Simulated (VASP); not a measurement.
# InAs in VASP: single point with PBE

Aim: the single point of InAs with PBE.

All numbers are computed with VASP 6.6.1; they aren't measurements. Logs are shortened: lines on timing, memory, paths and dates and some standing lists are left out, and cuts for length are marked.

### 1 The cell of the first run

The typed cell holds 2 atoms: a = 4.379 Å, b = 4.379 Å, c = 4.379 Å, α = 60.01°, β = 60.01°, γ = 60.01°.

### 2 Single point, PBE

File INCAR:

```
SYSTEM = InAs
PREC     = Accurate       ! precision mode
ENCUT    = 500            ! plane-wave cutoff, eV
EDIFF    = 1E-6           ! SCF threshold, eV
ISMEAR   = 0              ! smearing method
SIGMA    = 0.1            ! smearing width, eV
LREAL    = .FALSE.        ! projectors in reciprocal space
LASPH    = .TRUE.         ! aspherical terms in the spheres
NELM     = 120            ! most SCF steps
ALGO     = Normal         ! electronic algorithm
ISIF     = 2              ! what is computed and relaxed
LWAVE    = .FALSE.        ! write WAVECAR
LCHARG   = .TRUE.         ! write CHGCAR
GGA      = PE             ! functional
LELF     = .TRUE.         ! ELF
LVHAR    = .TRUE.       
NBANDS   = 16             ! bands
GGA_COMPAT= .FALSE.
```

File KPOINTS:

```
regular mesh
0
G
  6 6 6
  0 0 0
```

File POSCAR:

```
InAs
1.0
    2.1898304099      1.2642991766      3.5754069494
   -2.1898304099      1.2642991766      3.5754069494
    0.0000000000     -2.5285983532      3.5754069494
In As
1 1
Direct
    0.7499840155      0.7499840155      0.7499840155
    1.0000159845      1.0000159845      1.0000159845
```

Potentials or basis: VASP PAW PBE potentials, release 64 (In_d, As).

The run is started by

```sh
cat potpaw_PBE.64/In_d/POTCAR potpaw_PBE.64/As/POTCAR > POTCAR
mpirun -np 1 vasp_std > vasp.out
```

OUTCAR:

```text
SYSTEM = InAs
   PREC = Accurate
   ENCUT = 500
   EDIFF = 1E-6
   ISMEAR = 0
   LREAL = .FALSE.
   LASPH = .TRUE.
   NELM = 120
   ISIF = 2
   GGA = PE

 ion  position               nearest neighbor table
   1  0.750  0.750  0.750-   2 2.68   2 2.68   2 2.68   2 2.68
   2  0.000  0.000  0.000-   1 2.68   1 2.68   1 2.68   1 2.68

  LATTYP: Found a trigonal (rhomboedric) cell.
 ALAT       =     4.3791945019
 COS(alpha) =     0.4998935095

  Lattice vectors:

 A1 = (   2.1898304099,   1.2642991766,   3.5754069494)
 A2 = (  -2.1898304099,   1.2642991766,   3.5754069494)
 A3 = (   0.0000000000,  -2.5285983532,   3.5754069494)

Analysis of symmetry for initial positions (statically):
=====================================================================
 Subroutine PRICEL returns:
 Original cell was already a primitive cell.

 Routine SETGRP: Setting up the symmetry group for a
 trigonal (rhombohedral) supercell.

 Subroutine GETGRP returns: Found  6 space group operations
 (whereof  6 operations were pure point group operations)
 out of a pool of 12 trial point group operations.

The static configuration has the point symmetry C_3v.

Analysis of symmetry for dynamics (positions and initial velocities):
=====================================================================
 Subroutine PRICEL returns:
 Original cell was already a primitive cell.

 Routine SETGRP: Setting up the symmetry group for a
 trigonal (rhombohedral) supercell.

 Subroutine GETGRP returns: Found  6 space group operations
 (whereof  6 operations were pure point group operations)
 out of a pool of 12 trial point group operations.

The dynamic configuration has the point symmetry C_3v.

 Subroutine INISYM returns: Found  6 space group operations
 (whereof  6 operations are pure point group operations),
 and found     1 'primitive' translations

----------------------------------------------------------------------------------------

                                     Primitive cell

  volume of cell :      59.3932

  direct lattice vectors                    reciprocal lattice vectors
     2.189830410  1.264299177  3.575406949     0.228328184  0.131825338  0.093229481
    -2.189830410  1.264299177  3.575406949    -0.228328184  0.131825338  0.093229481
     0.000000000 -2.528598353  3.575406949     0.000000000 -0.263650677  0.093229481

  length of vectors
     4.379194502  4.379194502  4.379194502     0.279648736  0.279648736  0.279648736

  position of ions in fractional coordinates (direct lattice)
     0.749984015  0.749984015  0.749984015
     0.000015985  0.000015985  0.000015985

  ion indices of the primitive-cell ions
   primitive index   ion index
                 1           1
                 2           2

----------------------------------------------------------------------------------------

 KPOINTS: regular mesh

Automatic generation of k-mesh.
 Grid dimensions read from file:
 generate k-points for:    6    6    6

 Generating k-lattice:

  Cartesian coordinates                     Fractional coordinates (reciprocal lattice)
     0.038054697  0.021970890  0.015538247     0.166666667 -0.000000000 -0.000000000
    -0.038054697  0.021970890  0.015538247    -0.000000000  0.166666667 -0.000000000
     0.000000000 -0.043941779  0.015538247    -0.000000000 -0.000000000  0.166666667

  Length of vectors
     0.046608123  0.046608123  0.046608123

  Shift w.r.t. Gamma in fractional coordinates (k-lattice)
     0.000000000  0.000000000  0.000000000

 Subroutine IBZKPT returns following result:
 ===========================================

 Found     32 irreducible k-points:

 Following reciprocal coordinates:
            Coordinates               Weight
  0.000000  0.000000  0.000000      1.000000
  0.166667  0.000000  0.000000      6.000000
  0.333333 -0.000000  0.000000      6.000000
  0.500000  0.000000  0.000000      3.000000
  0.166667  0.166667  0.000000      6.000000
  0.333333  0.166667 -0.000000     12.000000
[... 16 lines left out ...]
  0.500000  0.500000  0.166667      6.000000
 -0.333333  0.500000  0.166667     12.000000
 [... further k-points ...]
   k-points           NKPTS =     32   k-points in BZ     NKDIM =     32   number of bands    NBANDS=     16
   number of dos      NEDOS =    301   number of ions     NIONS =      2
   total plane-waves  NPLWV =  32768
   dimension x,y,z NGX =    32 NGY =   32 NGZ =   32
   dimension x,y,z NGXF=    64 NGYF=   64 NGZF=   64
   ions per type =               1   1
   NGX,Y,Z   is equivalent  to a cutoff of  12.15, 12.15, 12.15 a.u.
   NGXF,Y,Z  is equivalent  to a cutoff of  24.30, 24.30, 24.30 a.u.
 SYSTEM =  InAs
   PREC   = accura    normal or accurate (medium, high low for compatibility)
   ISTART =      0    job   : 0-new  1-cont  2-samecut
   ICHARG =      2    charge: 1-file 2-atom 10-const
   ISPIN  =      1    spin polarized calculation?
   LNONCOLLINEAR =      F non collinear calculations
   LSORBIT =      F    spin-orbit coupling
   LASPH  =      T    aspherical Exc in radial PAW
   ENCUT  =  500.0 eV  36.75 Ry    6.06 a.u.   7.98  7.98  7.98*2*pi/ulx,y,z
   NELM   =    120;   NELMIN=  2; NELMDL= -5     # of ELM steps
   EDIFF  = 0.1E-05   stopping-criterion for ELM
   LREAL  =      F    real-space projection
   EDIFFG = 0.1E-04   stopping-criterion for IOM
   NSW    =      0    number of steps for IOM
   IBRION =     -1    ionic relax: 0-MD 1-quasi-New 2-CG
   NFREE  =      0    steps in history (QN), initial steepest desc. (CG)
   ISIF   =      2    stress and relaxation
   ISYM   =      2    0-nonsym 1-usesym 2-fastsym
   POTIM  = 0.5000    time-step for ionic-motion
   TEBEG  =    0.0;   TEEND  =   0.0 temperature during run
   PSTRESS=    0.0 pullay stress
   NELECT =      18.0000    total number of electrons
   NUPDOWN=      -1.0000    fix difference up-down
   EMIN   =  10.00;   EMAX   =-10.00  energy-range for DOS
   EFERMI =   0.00;   METHOD = LEGACY
   ISMEAR =     0;   SIGMA  =   0.10  broadening in eV -4-tet -1-fermi 0-gaus
   EFERMI_NEDOS =   21; number of points for ismear=-14 and -15
   IALGO  =     38    algorithm
   IMIX   =      4    mixing-type and parameters
     AMIX     =   0.40;   BMIX     =  1.00
     AMIX_MAG =   1.60;   BMIX_MAG =  1.00
  volume/ion in A,a.u.               =      29.70       200.40
  Fermi-wavevector in a.u.,A,eV,Ry     =   1.099647  2.078032 16.452486  1.209224
  Thomas-Fermi vector in A             =   2.236045
   LORBIT       =      0    0 simple, 1 ext, 2 COOP (PROOUT), +10 PAW based schemes
   GGA     = PE    functional components
   LHFCALC =     F    Hartree Fock is set to
   AEXX    =    0.0000 exact exchange contribution
   IVDW    =     0    specifies the selected vdW correction
   LEPSILON=     F    determine dielectric tensor
   LRPA    =     F    only Hartree local field effects (RPA)
 non-spin polarized calculation
 Gauss-broadening in eV      SIGMA  =   0.10
  energy-cutoff  :      500.00
  volume of cell :       59.39
 maximum number of plane-waves:      1527
   NGX = 15   NGY = 15   NGZ = 15

 number of electron      18.0000011 magnetization

 Free energy of the ion-electron system (eV)
  ---------------------------------------------------
  ext. energy  EPLUGINS =         0.00000000
  ---------------------------------------------------
  free energy    TOTEN  =        -7.70297985 eV

  energy without entropy =       -7.70226544  energy(sigma->0) =       -7.70262265

 E-fermi :   3.8480     XC(G=0):  -8.7782

 val. band max:        3.8184904394   @ k =   0.0000   0.0000   0.0000
 cond. band min:       4.6172216041   @ k =   0.5000   0.5000   0.5000
 fundamental gap:      0.7987311647
 Fermi energy:         3.8479826730

 k-point     1 :       0.0000    0.0000    0.0000
  band No.  band energies     occupation
      1     -10.4529      2.00000
      2     -10.4529      2.00000
      3     -10.4528      2.00000
      4     -10.3546      2.00000
      5     -10.3546      2.00000
      6      -7.6043      2.00000
[... 8 lines left out ...]
     15      13.3090      0.00000
     16      13.3090      0.00000

 k-point     2 :       0.1667    0.0000    0.0000
  band No.  band energies     occupation
      1     -10.4770      2.00000
      2     -10.4453      2.00000
      3     -10.4453      2.00000
      4     -10.3545      2.00000
      5     -10.3545      2.00000
      6      -7.3576      2.00000
[... 8 lines left out ...]
     15      12.3164      0.00000
     16      12.3174      0.00000

 k-point     3 :       0.3333   -0.0000    0.0000
  band No.  band energies     occupation
      1     -10.5224      2.00000
      2     -10.4329      2.00000
      3     -10.4329      2.00000
      4     -10.3515      2.00000
      5     -10.3515      2.00000
      6      -6.7509      2.00000
[... 8 lines left out ...]
     15      12.7368      0.00000
     16      12.7392      0.00000

 k-point     4 :       0.5000    0.0000    0.0000
  band No.  band energies     occupation
      1     -10.5438      2.00000
      2     -10.4284      2.00000
      3     -10.4284      2.00000
      4     -10.3482      2.00000
      5     -10.3482      2.00000
      6      -6.3455      2.00000
[... 8 lines left out ...]
     15      14.2962      0.00000
     16      14.2995      0.00000

 k-point     5 :       0.1667    0.1667    0.0000
  band No.  band energies     occupation
      1     -10.4925      2.00000
      2     -10.4377      2.00000
      3     -10.4377      2.00000
      4     -10.3605      2.00000
      5     -10.3501      2.00000
      6      -7.2756      2.00000
[... 8 lines left out ...]
     15      12.9109      0.00000
     16      13.6056      0.00000

 k-point     6 :       0.3333    0.1667   -0.0000
  band No.  band energies     occupation
      1     -10.5290      2.00000
      2     -10.4266      2.00000
      3     -10.4236      2.00000
      4     -10.3632      2.00000
      5     -10.3464      2.00000
      6      -6.7809      2.00000
[... 8 lines left out ...]
     15      13.6628      0.00000
     16      13.7532      0.00000

 k-point     7 :       0.5000    0.1667    0.0000
  band No.  band energies     occupation
      1     -10.5516      2.00000
      2     -10.4231      2.00000
      3     -10.4179      2.00000
      4     -10.3574      2.00000
      5     -10.3464      2.00000
      6      -6.2502      2.00000
[... 8 lines left out ...]
     15      13.9365      0.00000
     16      14.4035      0.00000

 k-point     8 :      -0.3333    0.1667   -0.0000
  band No.  band energies     occupation
      1     -10.5426      2.00000
      2     -10.4248      2.00000
      3     -10.4229      2.00000
      4     -10.3537      2.00000
      5     -10.3513      2.00000
      6      -6.3926      2.00000
[... 8 lines left out ...]
     15      12.9666      0.00000
     16      14.2378      0.00000

 k-point     9 :      -0.1667    0.1667    0.0000
  band No.  band energies     occupation
      1     -10.5085      2.00000
      2     -10.4367      2.00000
      3     -10.4323      2.00000
      4     -10.3576      2.00000
      5     -10.3510      2.00000
      6      -6.9849      2.00000
[... 8 lines left out ...]
     15      12.7567      0.00000
     16      13.5746      0.00000
[... 172 lines left out ...]
 k-point    19 :       0.3333    0.3333    0.1667
  band No.  band energies     occupation
      1     -10.5291      2.00000
      2     -10.4266      2.00000
      3     -10.4236      2.00000
      4     -10.3632      2.00000
      5     -10.3464      2.00000
      6      -6.7807      2.00000
[... 8 lines left out ...]
     15      13.6621      0.00000
     16      13.7528      0.00000

 k-point    20 :       0.5000    0.3333    0.1667
  band No.  band energies     occupation
      1     -10.5554      2.00000
      2     -10.4188      2.00000
      3     -10.4091      2.00000
      4     -10.3655      2.00000
      5     -10.3455      2.00000
      6      -6.2932      2.00000
[... 8 lines left out ...]
     15      14.0763      0.00000
     16      15.3506      0.00000

 k-point    21 :      -0.3333    0.3333    0.1667
  band No.  band energies     occupation
      1     -10.5650      2.00000
      2     -10.4185      2.00000
      3     -10.4027      2.00000
      4     -10.3624      2.00000
      5     -10.3483      2.00000
      6      -5.9863      2.00000
[... 8 lines left out ...]
     15      14.3550      0.00000
     16      15.1754      0.00000

 k-point    22 :      -0.1667    0.3333    0.1667
  band No.  band energies     occupation
      1     -10.5554      2.00000
      2     -10.4188      2.00000
      3     -10.4091      2.00000
      4     -10.3655      2.00000
      5     -10.3455      2.00000
      6      -6.2934      2.00000
[... 8 lines left out ...]
     15      14.0748      0.00000
     16      15.3490      0.00000

 k-point    23 :       0.5000    0.5000    0.1667
  band No.  band energies     occupation
      1     -10.5769      2.00000
      2     -10.4036      2.00000
      3     -10.3986      2.00000
      4     -10.3739      2.00000
      5     -10.3410      2.00000
      6      -6.0205      2.00000
[... 8 lines left out ...]
     15      14.7778      0.00000
     16      15.2328      0.00000

 k-point    24 :      -0.3333    0.5000    0.1667
  band No.  band energies     occupation
      1     -10.5784      2.00000
      2     -10.4083      2.00000
      3     -10.3942      2.00000
      4     -10.3708      2.00000
      5     -10.3438      2.00000
      6      -5.8513      2.00000
[... 8 lines left out ...]
     15      15.0366      0.00000
     16      15.3286      0.00000

 [... further k-points ...]
[... 5 lines left out ...]
  --------------------------------------------------------------------------------------
  -------------------------------------------------------------------------------------
  Total       -0.0207413     -0.0207413     -0.0187703     -0.0000000      0.0000000      0.0000000
  in kB       -0.5595132     -0.5595132     -0.5063426     -0.0000000      0.0000000      0.0000000
  external PRESSURE =      -0.5417897 kB  Pullay stress =       0.0000000 kB

 VOLUME and BASIS-vectors are now :
 -----------------------------------------------------------------------------
  energy-cutoff  :      500.00
  volume of cell :       59.39
      direct lattice vectors                 reciprocal lattice vectors
     2.189830410  1.264299177  3.575406949     0.228328184  0.131825338  0.093229481
    -2.189830410  1.264299177  3.575406949    -0.228328184  0.131825338  0.093229481
     0.000000000 -2.528598353  3.575406949     0.000000000 -0.263650677  0.093229481

 POSITION                                       TOTAL-FORCE (eV/Angst)
 -----------------------------------------------------------------------------------
      0.00000      0.00000      8.04449         0.000000      0.000000      0.000982
      0.00000      0.00000      0.00017         0.000000      0.000000     -0.000982
 -----------------------------------------------------------------------------------
    total drift:                               -0.000000      0.000000      0.000002

  FREE ENERGIE OF THE ION-ELECTRON SYSTEM (eV)
  ---------------------------------------------------
  free  energy   TOTEN  =        -7.7029798542 eV

  energy  without entropy=       -7.7022654402  energy(sigma->0) =       -7.70262265
```

Run time: 29 s. Hardware: 1 thread of Intel Xeon Platinum 8259CL at 2.50GHz (Skylake/Cascade Lake), shared host; peak memory 0.18 GiB.

Results:

* Free energy: -7.7030 eV
* Pressure: -0.1 GPa
* Band gap on the k mesh: zero (filled and empty bands touch)

Levels at points of the mesh, in eV from the Fermi level:
```
           k point  band 5  band 6  band 7  band 8  band 9  band 10  band 11  band 12  band 13  band 14
(0.00, 0.00, 0.00)  -14.20  -11.45   -0.59   -0.03   -0.03    -0.03     3.83     3.83     3.84     7.23
(0.50, 0.00, 0.00)  -14.20  -10.19   -5.45   -0.92   -0.92     0.77     4.59     4.60     6.71     8.65
(0.50, 0.50, 0.00)  -14.18   -9.73   -5.58   -2.12   -2.12     1.62     2.01     8.71     8.74     8.74
(0.50, 0.50, 0.50)  -14.20  -10.19   -5.45   -0.92   -0.92     0.77     4.59     4.59     6.71     8.65
```

Caveat: semilocal functionals underestimate gaps, and a narrow one can read as zero; spin-orbit coupling is left out, which moves the levels of the heavy elements.

The gap in the log of VASP goes by the Fermi energy; the results here count the filled bands.